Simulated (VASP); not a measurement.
Write the native input for VASP 6.6.1 that does the following.

```
Task                   : single point
Functional             : PBE
Potentials or basis    : VASP PAW PBE potentials, release 64 (Cu_sv_GW, O)
Cutoff                 : 820 eV
k mesh                 : 8 × 8 × 7
Occupations            : gaussian, width 0.05 eV
Spin                   : collinear spin, ferromagnetic start
Starting moments       : [-0.45, -0.66] μB
Hubbard terms          : Cu d U = 6.0 eV
Dipole correction      : no
Further INCAR settings : ALGO = Normal; EDIFF = 1e-06; NBANDS = 24
```

The structure of CuO lies in POSCAR:

```
CuO
1.0
    2.8363251100      0.0000000000      0.0000000000
   -1.4181625500      2.4563296000      0.0000000000
    0.0000000000      0.0000000000      2.7681127800
Cu O
1 1
Direct
    0.0000000000      0.0000000000      0.0000000000
    0.6666666667      0.3333333333      0.5000000000
```

The input as run:

INCAR

```
PREC     = Accurate       # precision mode
ENCUT    = 820            # plane-wave cutoff, eV
EDIFF    = 1E-6           # SCF threshold, eV
ISMEAR   = 0              # smearing method
SIGMA    = 0.05           # smearing width, eV
LREAL    = F              # projectors in reciprocal space
LASPH    = T              # aspherical terms in the spheres
NELM     = 200            # most SCF steps
ALGO     = Normal         # electronic algorithm
ISIF     = 2              # what is computed and relaxed
LWAVE    = F              # write WAVECAR
LCHARG   = T              # write CHGCAR
ISPIN    = 2              # spin polarisation
MAGMOM   = -0.45 -0.66    # initial moments
LORBIT   = 11             # projections on sites
LMAXMIX  = 4              # l up to which the mixer works
LDAU     = T              # DFT+U
LDAUTYPE = 2            
LDAUL    = 2 -1           # shell
LDAUU    = 6 0            # U, eV
LDAUJ    = 0 0          
LDAUPRINT= 1            
GGA      = PE             # functional
LELF     = T              # ELF
LVHAR    = T            
NBANDS   = 24             # bands
GGA_COMPAT= F
```

KPOINTS

```
Automatic mesh
0
Gamma
  8 8 7
```

Potentials or basis: VASP PAW PBE potentials, release 64 (Cu_sv_GW, O).

The run is started by

```console
$ cat potpaw_PBE.64/Cu_sv_GW/POTCAR potpaw_PBE.64/O/POTCAR > POTCAR
$ mpirun -np 1 vasp_std > vasp.out
```

Results of the run:

| Quantity | Value |
| --- | --- |
| Pressure | -1.0 GPa |
| Band gap on the k mesh | zero (filled and empty bands overlap) |
| Net moment | -1.00 μB per cell |
| Site moments | Cu -0.52; O -0.46 μB |
| Valence electrons inside the program's atomic spheres | Cu 17.48; O 4.90 |

Caveat: the stress differs along the axes, from -8 to 3 GPa; a cell with one magnetic atom can't hold antiferromagnetic order, which such compounds often take.

Wall time 2.3 min on 1 thread of AMD EPYC 7R43 64-Core Processor (Zen 3), with other jobs on the host, peak memory 0.19 GiB.
